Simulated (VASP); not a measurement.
# NaCl (Fm-3m) in VASP: single point with PBE

Aim: the single point of NaCl with PBE.

All numbers are computed with VASP 6.6.1; they aren't measurements. Logs are shortened: lines on timing, memory, paths and dates and some standing lists are left out, and cuts for length are marked.

### Step 1. The cell of the first run

It takes space group Fm-3m (No. 225, cubic). The conventional cell has a = 5.588 Å, b = 5.588 Å, c = 5.588 Å, α = 90.00°, β = 90.00°, γ = 90.00°. Within 3.7 Å of Na (site symmetry m-3m) lie 6 Cl at 2.79 Å. Within 3.7 Å of Cl (site symmetry m-3m) lie 6 Na at 2.79 Å.

### Step 2. Single point, PBE

File INCAR:

```
  PREC = Accurate
  ENCUT = 500
  EDIFF = 1E-6
  ISMEAR = 0
  SIGMA = 0.1
  LREAL = F
  LASPH = T
  NELM = 120
  ALGO = Normal
  ISIF = 2
  LWAVE = F
  LCHARG = F
  GGA = PE
  NBANDS = 14
  GGA_COMPAT = F
```

File KPOINTS:

```
Automatic mesh
0
Gamma
  6 6 6
```

File POSCAR:

```
NaCl
1.0
    0.0000000000      2.7940632200      2.7940632200
    2.7940632200      0.0000000000      2.7940632200
    2.7940632200      2.7940632200      0.0000000000
Na Cl
1 1
Direct
    0.0000000000      0.0000000000      0.0000000000
    0.5000000000      0.5000000000      0.5000000000
```

Potentials or basis: VASP PAW PBE potentials, release 64 (Na_pv, Cl).

The run is started by

```bash
$ cat potpaw_PBE.64/Na_pv/POTCAR potpaw_PBE.64/Cl/POTCAR > POTCAR
$ mpirun -np 1 vasp_std > vasp.out
```

OUTCAR:

```text
PREC = Accurate
   ENCUT = 500
   EDIFF = 1E-6
   ISMEAR = 0
   LREAL = F
   LASPH = T
   NELM = 120
   ISIF = 2
   GGA = PE

 ion  position               nearest neighbor table
   1  0.000  0.000  0.000-
   2  0.500  0.500  0.500-

  LATTYP: Found a face centered cubic cell.
 ALAT       =     5.5881264400

  Lattice vectors:

 A1 = (   0.0000000000,   2.7940632200,   2.7940632200)
 A2 = (   2.7940632200,   0.0000000000,   2.7940632200)
 A3 = (   2.7940632200,   2.7940632200,   0.0000000000)

Analysis of symmetry for initial positions (statically):
=====================================================================
 Subroutine PRICEL returns:
 Original cell was already a primitive cell.

 Routine SETGRP: Setting up the symmetry group for a
 face centered cubic supercell.

 Subroutine GETGRP returns: Found 48 space group operations
 (whereof 48 operations were pure point group operations)
 out of a pool of 48 trial point group operations.

The static configuration has the point symmetry O_h .

Analysis of symmetry for dynamics (positions and initial velocities):
=====================================================================
 Subroutine PRICEL returns:
 Original cell was already a primitive cell.

 Routine SETGRP: Setting up the symmetry group for a
 face centered cubic supercell.

 Subroutine GETGRP returns: Found 48 space group operations
 (whereof 48 operations were pure point group operations)
 out of a pool of 48 trial point group operations.

The dynamic configuration has the point symmetry O_h .

 Subroutine INISYM returns: Found 48 space group operations
 (whereof 48 operations are pure point group operations),
 and found     1 'primitive' translations

----------------------------------------------------------------------------------------

                                     Primitive cell

  volume of cell :      43.6253

  direct lattice vectors                    reciprocal lattice vectors
     0.000000000  2.794063220  2.794063220    -0.178950854  0.178950854  0.178950854
     2.794063220  0.000000000  2.794063220     0.178950854 -0.178950854  0.178950854
     2.794063220  2.794063220  0.000000000     0.178950854  0.178950854 -0.178950854

  length of vectors
     3.951402100  3.951402100  3.951402100     0.309951972  0.309951972  0.309951972

  position of ions in fractional coordinates (direct lattice)
     0.000000000  0.000000000  0.000000000
     0.500000000  0.500000000  0.500000000

  ion indices of the primitive-cell ions
   primitive index   ion index
                 1           1
                 2           2

----------------------------------------------------------------------------------------

 KPOINTS: Automatic mesh

Automatic generation of k-mesh.
 Grid dimensions read from file:
 generate k-points for:    6    6    6

 Generating k-lattice:

  Cartesian coordinates                     Fractional coordinates (reciprocal lattice)
    -0.029825142  0.029825142  0.029825142     0.166666667  0.000000000  0.000000000
     0.029825142 -0.029825142  0.029825142     0.000000000  0.166666667  0.000000000
     0.029825142  0.029825142 -0.029825142     0.000000000  0.000000000  0.166666667

  Length of vectors
     0.051658662  0.051658662  0.051658662

  Shift w.r.t. Gamma in fractional coordinates (k-lattice)
     0.000000000  0.000000000  0.000000000

 Subroutine IBZKPT returns following result:
 ===========================================

 Found     16 irreducible k-points:

 Following reciprocal coordinates:
            Coordinates               Weight
  0.000000  0.000000  0.000000      1.000000
  0.166667  0.000000  0.000000      8.000000
  0.333333  0.000000  0.000000      8.000000
  0.500000  0.000000  0.000000      4.000000
  0.166667  0.166667  0.000000      6.000000
  0.333333  0.166667  0.000000     24.000000
[... 8 lines left out ...]
 -0.333333  0.333333  0.166667     24.000000
 -0.333333  0.500000  0.166667     12.000000
   k-points           NKPTS =     16   k-points in BZ     NKDIM =     16   number of bands    NBANDS=     14
   number of dos      NEDOS =    301   number of ions     NIONS =      2
   total plane-waves  NPLWV =  27000
   dimension x,y,z NGX =    30 NGY =   30 NGZ =   30
   dimension x,y,z NGXF=    60 NGYF=   60 NGZF=   60
   ions per type =               1   1
   NGX,Y,Z   is equivalent  to a cutoff of  12.62, 12.62, 12.62 a.u.
   NGXF,Y,Z  is equivalent  to a cutoff of  25.24, 25.24, 25.24 a.u.
 SYSTEM =  unknown system
   PREC   = accura    normal or accurate (medium, high low for compatibility)
   ISTART =      0    job   : 0-new  1-cont  2-samecut
   ICHARG =      2    charge: 1-file 2-atom 10-const
   ISPIN  =      1    spin polarized calculation?
   LNONCOLLINEAR =      F non collinear calculations
   LSORBIT =      F    spin-orbit coupling
   LASPH  =      T    aspherical Exc in radial PAW
   ENCUT  =  500.0 eV  36.75 Ry    6.06 a.u.   7.20  7.20  7.20*2*pi/ulx,y,z
   NELM   =    120;   NELMIN=  2; NELMDL= -5     # of ELM steps
   EDIFF  = 0.1E-05   stopping-criterion for ELM
   LREAL  =      F    real-space projection
[... 7 lines left out ...]
   TEBEG  =    0.0;   TEEND  =   0.0 temperature during run
   PSTRESS=    0.0 pullay stress
   NELECT =      14.0000    total number of electrons
   NUPDOWN=      -1.0000    fix difference up-down
   EMIN   =  10.00;   EMAX   =-10.00  energy-range for DOS
   EFERMI =   0.00;   METHOD = LEGACY
   ISMEAR =     0;   SIGMA  =   0.10  broadening in eV -4-tet -1-fermi 0-gaus
   EFERMI_NEDOS =   21; number of points for ismear=-14 and -15
   IALGO  =     38    algorithm
   IMIX   =      4    mixing-type and parameters
     AMIX     =   0.40;   BMIX     =  1.00
     AMIX_MAG =   1.60;   BMIX_MAG =  1.00
  volume/ion in A,a.u.               =      21.81       147.20
  Fermi-wavevector in a.u.,A,eV,Ry     =   1.120825  2.118053 17.092312  1.256249
  Thomas-Fermi vector in A             =   2.257475
   LORBIT       =      0    0 simple, 1 ext, 2 COOP (PROOUT), +10 PAW based schemes
   GGA     = PE    functional components
   LHFCALC =     F    Hartree Fock is set to
   AEXX    =    0.0000 exact exchange contribution
   IVDW    =     0    specifies the selected vdW correction
   LEPSILON=     F    determine dielectric tensor
   LRPA    =     F    only Hartree local field effects (RPA)
 non-spin polarized calculation
 Gauss-broadening in eV      SIGMA  =   0.10
  energy-cutoff  :      500.00
  volume of cell :       43.63
 maximum number of plane-waves:      1125
 NGX is ok and might be reduce to    30

 number of electron      14.0000007 magnetization

 Free energy of the ion-electron system (eV)
  ---------------------------------------------------
  ext. energy  EPLUGINS =         0.00000000
  ---------------------------------------------------
  free energy    TOTEN  =        -6.76562351 eV

  energy without entropy =       -6.76562351  energy(sigma->0) =       -6.76562351

 E-fermi :  -0.1211     XC(G=0):  -8.2855

 val. band max:       -0.5680841223   @ k =   0.0000   0.0000   0.0000
 cond. band min:       4.6475932246   @ k =   0.0000   0.0000   0.0000
 fundamental gap:      5.2156773468
 Fermi energy:        -0.1210693658

 k-point     1 :       0.0000    0.0000    0.0000
  band No.  band energies     occupation
      1     -21.3348      2.00000
      2     -21.3348      2.00000
      3     -21.3348      2.00000
      4     -13.2913      2.00000
      5      -0.5681      2.00000
      6      -0.5681      2.00000
      7      -0.5681      2.00000
      8       4.6476      0.00000
      9      10.5796      0.00000
     10      10.5796      0.00000
     11      10.5796      0.00000
     12      12.7768      0.00000
     13      12.7768      0.00000
     14      14.4296      0.00000

 k-point     2 :       0.1667    0.0000    0.0000
  band No.  band energies     occupation
      1     -21.3433      2.00000
      2     -21.3355      2.00000
      3     -21.3355      2.00000
      4     -13.2040      2.00000
      5      -1.1945      2.00000
      6      -0.6414      2.00000
      7      -0.6414      2.00000
      8       5.4765      0.00000
      9       9.7996      0.00000
     10      10.8743      0.00000
     11      10.8743      0.00000
     12      12.4672      0.00000
     13      12.4672      0.00000
     14      15.5809      0.00000

 k-point     3 :       0.3333    0.0000    0.0000
  band No.  band energies     occupation
      1     -21.3599      2.00000
      2     -21.3366      2.00000
      3     -21.3366      2.00000
      4     -13.0211      2.00000
      5      -2.1650      2.00000
      6      -0.7808      2.00000
      7      -0.7808      2.00000
      8       6.5711      0.00000
      9       9.6481      0.00000
     10      10.7022      0.00000
     11      10.7022      0.00000
     12      13.5781      0.00000
     13      13.5781      0.00000
     14      14.8730      0.00000

 k-point     4 :       0.5000    0.0000    0.0000
  band No.  band energies     occupation
      1     -21.3682      2.00000
      2     -21.3372      2.00000
      3     -21.3372      2.00000
      4     -12.9252      2.00000
      5      -2.5764      2.00000
      6      -0.8474      2.00000
      7      -0.8474      2.00000
      8       6.7543      0.00000
      9      10.2850      0.00000
     10      10.4718      0.00000
     11      10.4718      0.00000
     12      14.6032      0.00000
     13      15.7179      0.00000
     14      15.7179      0.00000

 k-point     5 :       0.1667    0.1667    0.0000
  band No.  band energies     occupation
      1     -21.3426      2.00000
      2     -21.3371      2.00000
      3     -21.3371      2.00000
      4     -13.1789      2.00000
      5      -1.2148      2.00000
      6      -0.7398      2.00000
      7      -0.7398      2.00000
      8       5.7516      0.00000
      9       9.3225      0.00000
     10      11.2442      0.00000
     11      11.2442      0.00000
[... 140 lines left out ...]
 k-point    14 :       0.5000    0.3333    0.1667
  band No.  band energies     occupation
      1     -21.3569      2.00000
      2     -21.3448      2.00000
      3     -21.3399      2.00000
      4     -12.9291      2.00000
      5      -2.0897      2.00000
      6      -1.3461      2.00000
      7      -1.0129      2.00000
      8       7.9398      0.00000
      9       8.6546      0.00000
     10       9.3479      0.00000
     11      11.8679      0.00000
     12      13.1561      0.00000
     13      15.6872      0.00000
     14      16.1616      0.00000

 k-point    15 :      -0.3333    0.3333    0.1667
  band No.  band energies     occupation
      1     -21.3575      2.00000
      2     -21.3474      2.00000
      3     -21.3418      2.00000
      4     -12.8745      2.00000
      5      -2.1026      2.00000
      6      -1.5956      2.00000
      7      -1.1261      2.00000
      8       8.4230      0.00000
      9       8.6971      0.00000
     10       9.5058      0.00000
     11      11.4278      0.00000
     12      13.8086      0.00000
     13      15.2715      0.00000
     14      16.2523      0.00000

 k-point    16 :      -0.3333    0.5000    0.1667
  band No.  band energies     occupation
      1     -21.3541      2.00000
      2     -21.3473      2.00000
      3     -21.3458      2.00000
      4     -12.8620      2.00000
      5      -2.0660      2.00000
      6      -1.5197      2.00000
      7      -1.3167      2.00000
      8       7.9204      0.00000
      9       8.3518      0.00000
     10      10.0704      0.00000
     11      11.6561      0.00000
     12      14.8628      0.00000
     13      15.8489      0.00000
     14      15.9535      0.00000

------------------------ aborting loop because EDIFF is reached ----------------------------------------

  FORCE on cell =-STRESS in cart. coord.  units (eV):
  Direction    XX          YY          ZZ          XY          YZ          ZX
  --------------------------------------------------------------------------------------
  -------------------------------------------------------------------------------------
  Total        0.4075365      0.4075365      0.4075365     -0.0000000      0.0000000     -0.0000000
  in kB       14.9671258     14.9671258     14.9671258     -0.0000000      0.0000000     -0.0000000
  external PRESSURE =      14.9671258 kB  Pullay stress =       0.0000000 kB

 VOLUME and BASIS-vectors are now :
 -----------------------------------------------------------------------------
  energy-cutoff  :      500.00
  volume of cell :       43.63
      direct lattice vectors                 reciprocal lattice vectors
     0.000000000  2.794063220  2.794063220    -0.178950854  0.178950854  0.178950854
     2.794063220  0.000000000  2.794063220     0.178950854 -0.178950854  0.178950854
     2.794063220  2.794063220  0.000000000     0.178950854  0.178950854 -0.178950854

 POSITION                                       TOTAL-FORCE (eV/Angst)
 -----------------------------------------------------------------------------------
      0.00000      0.00000      0.00000         0.000000      0.000000      0.000000
      2.79406      2.79406      2.79406        -0.000000     -0.000000      0.000000
 -----------------------------------------------------------------------------------
    total drift:                               -0.000000      0.000000      0.000000

  FREE ENERGIE OF THE ION-ELECTRON SYSTEM (eV)
  ---------------------------------------------------
  free  energy   TOTEN  =        -6.7656235077 eV

  energy  without entropy=       -6.7656235077  energy(sigma->0) =       -6.76562351
```

Run time: 15 s. Hardware: 1 thread of Intel Xeon 8481C, shared host; peak memory 0.15 GiB.

Results:

| Item | Value |
| --- | --- |
| Free energy | -6.7656 eV |
| Pressure | 1.5 GPa |
| Band gap on the k mesh | 5.22 eV |
